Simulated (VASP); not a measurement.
Write the native input for VASP 6.6.1 that does the following.

| Item | Value |
| --- | --- |
| Task | single point |
| Functional | PBE |
| Potentials or basis | VASP PAW PBE potentials, release 64 (Sr_sv, Ti_sv, O_h) |
| Cutoff | 1340 eV |
| k mesh | 6 × 6 × 6 |
| Occupations | gaussian, width 0.05 eV |
| Spin | no spin polarisation |
| Hubbard terms | Ti d U = 4.0 eV |
| Dipole correction | no |
| Further INCAR settings | ALGO = Normal; EDIFF = 1e-06; NBANDS = 28 |

The structure of SrTiO3 lies in POSCAR:

```
SrTiO3
1.0
    3.9471047620      0.0000000000      0.0000000000
    0.0000000000      3.9471047620      0.0000000000
    0.0000000000      0.0000000000      3.9471047620
Sr Ti O
1 1 3
Direct
    0.0005518152      0.0002714418     -0.0005453079
    0.5005463972      0.5002721768      0.4994771844
   -0.0003376210      0.4998182317      0.5003800023
    0.4996628458     -0.0001698865      0.5003608807
    0.4995765629      0.4998080361      0.0003272404
```

These files were run (other wordings do the same):

INCAR

```
PREC = Accurate ; ENCUT = 1340
EDIFF = 1E-6 ; ISMEAR = 0
SIGMA = 0.05 ; LREAL = False
LASPH = True ; NELM = 200
ALGO = Normal ; ISIF = 2
LWAVE = False ; LCHARG = False
LMAXMIX = 4 ; LDAU = True
LDAUTYPE = 2 ; LDAUL = -1 2 -1
LDAUU = 0 4 0 ; LDAUJ = 0 0 0
LDAUPRINT = 1 ; GGA = PE
NBANDS = 28 ; GGA_COMPAT = False
```

KPOINTS

```
regular mesh
0
Gamma
  6 6 6
```

Potentials or basis: VASP PAW PBE potentials, release 64 (Sr_sv, Ti_sv, O_h).

Run with:

```bash
$ cat potpaw_PBE.64/Sr_sv/POTCAR potpaw_PBE.64/Ti_sv/POTCAR potpaw_PBE.64/O_h/POTCAR > POTCAR
$ mpirun -np 1 vasp_std > vasp.out
```

It gave:

```
Pressure               : 2.5 GPa
Largest force          : 0.019 eV/Å
Band gap on the k mesh : 2.31 eV (least direct gap 2.74 eV)
```

Wall time 5.6 min on 1 thread of Intel(R) Xeon(R) 6975P-C (Granite Rapids), on a shared host, peak memory 0.89 GiB.
